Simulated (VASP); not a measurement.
# MnSe (Fm-3m) in VASP: single point with LDA

Aim: the single point of MnSe with LDA.

Program: VASP 6.6.1. These are calculated values, not measurements. Logs are shortened: lines on timing, memory, paths and dates and some standing lists are left out, and cuts for length are marked.

## 1. The cell of the first run

Symmetry: Fm-3m, No. 225, cubic system. The conventional cell has a = 5.440 Å, b = 5.440 Å, c = 5.440 Å, α = 90.00°, β = 90.00°, γ = 90.00°. Within 3.6 Å of Mn (site symmetry m-3m) lie 6 Se at 2.72 Å. Within 3.6 Å of Se (site symmetry m-3m) lie 6 Mn at 2.72 Å.

## 2. Single point, LDA, collinear spin, ferromagnetic start

The input, INCAR:

```
PREC = Accurate ; ENCUT = 520
EDIFF = 1E-6 ; ISMEAR = -1
SIGMA = 0.1 ; LREAL = False
LASPH = True ; NELM = 150
ALGO = Normal ; ISIF = 2
LWAVE = False ; LCHARG = False
ISPIN = 2 ; MAGMOM = 4 0
LORBIT = 11 ; LMAXMIX = 4
GGA = CA ; NBANDS = 20
```

The input, KPOINTS:

```
Automatic mesh
0
Gamma
  11 11 11
```

The input, POSCAR:

```
MnSe
1.0
    0.0000000000      2.7200000000      2.7200000000
    2.7200000000      0.0000000000      2.7200000000
    2.7200000000      2.7200000000      0.0000000000
Mn Se
1 1
Direct
    0.0000000000      0.0000000000      0.0000000000
    0.5000000000      0.5000000000      0.5000000000
```

Potentials or basis: VASP PAW LDA potentials, release 64 (Mn_pv, Se).

Started as:

```sh
> cat potpaw_LDA.64/Mn_pv/POTCAR potpaw_LDA.64/Se/POTCAR > POTCAR
> mpirun -np 1 vasp_std > vasp.out
```

OUTCAR:

```text
PREC = Accurate
   ENCUT = 520
   EDIFF = 1E-6
   ISMEAR = -1
   LREAL = False
   LASPH = True
   NELM = 150
   ISIF = 2
   ISPIN = 2
   LORBIT = 11
   GGA = CA

 ion  position               nearest neighbor table
   1  0.000  0.000  0.000-   2 2.72   2 2.72   2 2.72   2 2.72   2 2.72   2 2.72
   2  0.500  0.500  0.500-   1 2.72   1 2.72   1 2.72   1 2.72   1 2.72   1 2.72

  LATTYP: Found a face centered cubic cell.
 ALAT       =     5.4400000000

  Lattice vectors:

 A1 = (   0.0000000000,   2.7200000000,   2.7200000000)
 A2 = (   2.7200000000,   0.0000000000,   2.7200000000)
 A3 = (   2.7200000000,   2.7200000000,   0.0000000000)

Analysis of symmetry for initial positions (statically):
=====================================================================
 Subroutine PRICEL returns:
 Original cell was already a primitive cell.

 Routine SETGRP: Setting up the symmetry group for a
 face centered cubic supercell.

 Subroutine GETGRP returns: Found 48 space group operations
 (whereof 48 operations were pure point group operations)
 out of a pool of 48 trial point group operations.

The static configuration has the point symmetry O_h .

Analysis of symmetry for dynamics (positions and initial velocities):
=====================================================================
 Subroutine PRICEL returns:
 Original cell was already a primitive cell.

 Routine SETGRP: Setting up the symmetry group for a
 face centered cubic supercell.

 Subroutine GETGRP returns: Found 48 space group operations
 (whereof 48 operations were pure point group operations)
 out of a pool of 48 trial point group operations.

The dynamic configuration has the point symmetry O_h .

Analysis of structural, dynamic, and magnetic symmetry:
=====================================================================
 Subroutine PRICEL returns:
 Original cell was already a primitive cell.

 Routine SETGRP: Setting up the symmetry group for a
 face centered cubic supercell.

 Subroutine GETGRP returns: Found 48 space group operations
 (whereof 48 operations were pure point group operations)
 out of a pool of 48 trial point group operations.

The overall configuration has the point symmetry O_h .

 Subroutine INISYM returns: Found 48 space group operations
 (whereof 48 operations are pure point group operations),
 and found     1 'primitive' translations

----------------------------------------------------------------------------------------

                                     Primitive cell
[... 107 lines left out ...]
   EFERMI_NEDOS =   21; number of points for ismear=-14 and -15
   IALGO  =     38    algorithm
   IMIX   =      4    mixing-type and parameters
     AMIX     =   0.40;   BMIX     =  1.00
     AMIX_MAG =   1.60;   BMIX_MAG =  1.00
  volume/ion in A,a.u.               =      20.12       135.80
  Fermi-wavevector in a.u.,A,eV,Ry     =   1.274717  2.408866 22.108155  1.624904
  Thomas-Fermi vector in A             =   2.407469
   LORBIT       =     11    0 simple, 1 ext, 2 COOP (PROOUT), +10 PAW based schemes
   GGA     = CA    functional components
   LHFCALC =     F    Hartree Fock is set to
   AEXX    =    0.0000 exact exchange contribution
   IVDW    =     0    specifies the selected vdW correction
   LEPSILON=     F    determine dielectric tensor
   LRPA    =     F    only Hartree local field effects (RPA)
 spin polarized calculation
  energy-cutoff  :      520.00
  volume of cell :       40.25
 maximum number of plane-waves:      1096
 NGX is ok and might be reduce to    30

 number of electron      19.0000013 magnetization       4.4702744

 Free energy of the ion-electron system (eV)
  ---------------------------------------------------
  ext. energy  EPLUGINS =         0.00000000
  ---------------------------------------------------
  free energy    TOTEN  =       -14.10325170 eV

  energy without entropy =      -14.05751303  energy(sigma->0) =      -14.08038236

 E-fermi :   5.4815     XC(G=0): -10.6644

 val. band max:        5.4798037763   @ k =   0.3636   0.1818   0.0909
 cond. band min:       5.4837619458   @ k =   0.3636   0.1818   0.0000
 fundamental gap:      0.0039581695
 Fermi energy:         5.4814984731

 spin component 1

 k-point     1 :       0.0000    0.0000    0.0000
  band No.  band energies     occupation
      1     -44.4919      1.00000
      2     -44.4919      1.00000
      3     -44.4919      1.00000
      4      -9.0016      1.00000
      5       2.4299      1.00000
      6       2.4299      1.00000
[... 541 lines left out ...]
     19      17.8941      0.00000
     20      19.7653      0.00000

 [... further k-points ...]

 spin component 2

 k-point     1 :       0.0000    0.0000    0.0000
  band No.  band energies     occupation
      1     -40.5444      1.00000
      2     -40.5444      1.00000
      3     -40.5444      1.00000
      4      -8.7729      1.00000
      5       4.2771      0.99999
      6       4.2771      0.99999
[... 541 lines left out ...]
     19      18.5357      0.00000
     20      20.6781      0.00000

 [... further k-points ...]
[... 5 lines left out ...]
  --------------------------------------------------------------------------------------
  -------------------------------------------------------------------------------------
  Total       -2.4463777     -2.4463777     -2.4463777     -0.0000000      0.0000000      0.0000000
  in kB      -97.3861902    -97.3861902    -97.3861902     -0.0000000      0.0000000      0.0000000
  external PRESSURE =     -97.3861902 kB  Pullay stress =       0.0000000 kB

 VOLUME and BASIS-vectors are now :
 -----------------------------------------------------------------------------
  energy-cutoff  :      520.00
  volume of cell :       40.25
      direct lattice vectors                 reciprocal lattice vectors
     0.000000000  2.720000000  2.720000000    -0.183823529  0.183823529  0.183823529
     2.720000000  0.000000000  2.720000000     0.183823529 -0.183823529  0.183823529
     2.720000000  2.720000000  0.000000000     0.183823529  0.183823529 -0.183823529

 POSITION                                       TOTAL-FORCE (eV/Angst)
 -----------------------------------------------------------------------------------
      0.00000      0.00000      0.00000         0.000000     -0.000000      0.000000
      2.72000      2.72000      2.72000        -0.000000      0.000000     -0.000000
 -----------------------------------------------------------------------------------
    total drift:                               -0.000000      0.000000      0.000000

  FREE ENERGIE OF THE ION-ELECTRON SYSTEM (eV)
  ---------------------------------------------------
  free  energy   TOTEN  =       -14.1032516983 eV

  energy  without entropy=      -14.0575130297  energy(sigma->0) =      -14.08038236

 total charge

# of ion       s       p       d       tot
------------------------------------------
    1        0.226   6.152   4.972  11.349
    2        1.454   2.357   0.034   3.845
--------------------------------------------------
tot          1.680   8.508   5.006  15.195

 magnetization (x)

# of ion       s       p       d       tot
------------------------------------------
    1        0.049   0.034   3.966   4.049
    2        0.021   0.047   0.014   0.082
--------------------------------------------------
tot          0.070   0.080   3.980   4.131
```

OSZICAR:

```text
N       E                     dE             d eps       ncg     rms          rms(c)
DAV:   1     0.149127949282E+03    0.14913E+03   -0.10094E+04  4504   0.952E+02
DAV:   2    -0.763220562167E+01   -0.15676E+03   -0.14764E+03  4664   0.274E+02
DAV:   3    -0.150415054215E+02   -0.74093E+01   -0.73170E+01  5236   0.653E+01
DAV:   4    -0.151240683850E+02   -0.82563E-01   -0.82523E-01  5024   0.696E+00
DAV:   5    -0.151251388985E+02   -0.10705E-02   -0.10705E-02  5016   0.817E-01    0.897E+00
DAV:   6    -0.143301925990E+02    0.79495E+00   -0.51732E+00  4924   0.268E+01    0.920E+00
DAV:   7    -0.141207571885E+02    0.20944E+00   -0.88831E-01  4868   0.138E+01    0.450E+00
DAV:   8    -0.141104558289E+02    0.10301E-01   -0.28889E-02  5012   0.150E+00    0.247E+00
DAV:   9    -0.141008204586E+02    0.96354E-02   -0.15054E-02  5764   0.139E+00    0.804E-01
DAV:  10    -0.141035024149E+02   -0.26820E-02   -0.85161E-03  4740   0.968E-01    0.161E-01
DAV:  11    -0.141032451005E+02    0.25731E-03   -0.84312E-04  5060   0.173E-01    0.756E-02
DAV:  12    -0.141032433276E+02    0.17730E-05   -0.21808E-04  4988   0.756E-02    0.502E-02
DAV:  13    -0.141032483736E+02   -0.50461E-05   -0.47859E-06  4904   0.165E-02    0.319E-02
DAV:  14    -0.141032516525E+02   -0.32788E-05   -0.63184E-06  5276   0.227E-02    0.103E-02
DAV:  15    -0.141032516983E+02   -0.45783E-07   -0.11511E-06  3384   0.786E-03
   1 F= -.14103252E+02 E0= -.14080382E+02  d E =-.457387E-01  mag=     4.4702
```

stdout:

```text
POSCAR found type information on POSCAR MnSe
 POSCAR found :  2 types and       2 ions
 scaLAPACK will be used
 LDA part: xc-table for (Slater(with rela. corr.)+CA(PZ))
 , standard interpolation
 POSCAR, INCAR and KPOINTS ok, starting setup
 FFT: planning ... GRIDC
 FFT: planning ... GRID_SOFT
 FFT: planning ... GRID
 WAVECAR not read
 entering main loop
```

Run time: 51 s. Hardware: 1 thread of Intel Xeon Platinum 8559C (Emerald Rapids), shared host; peak memory 0.2 GiB.

What came out:

```yaml
Free_energy: -14.1033 eV
Pressure: -9.7 GPa
Net_moment: 4.47 μB per cell
Site_moments: Mn +4.05; Se +0.08 μB
Valence_electrons_inside_the_program's_atomic_spheres: Mn 11.35; Se 3.85
```

Caveat: the cell stands under tension; a cell with one magnetic atom can't hold antiferromagnetic order, which such compounds often take; semilocal functionals often make such compounds metallic where correlation or magnetic order opens a gap, which also shifts bond lengths.
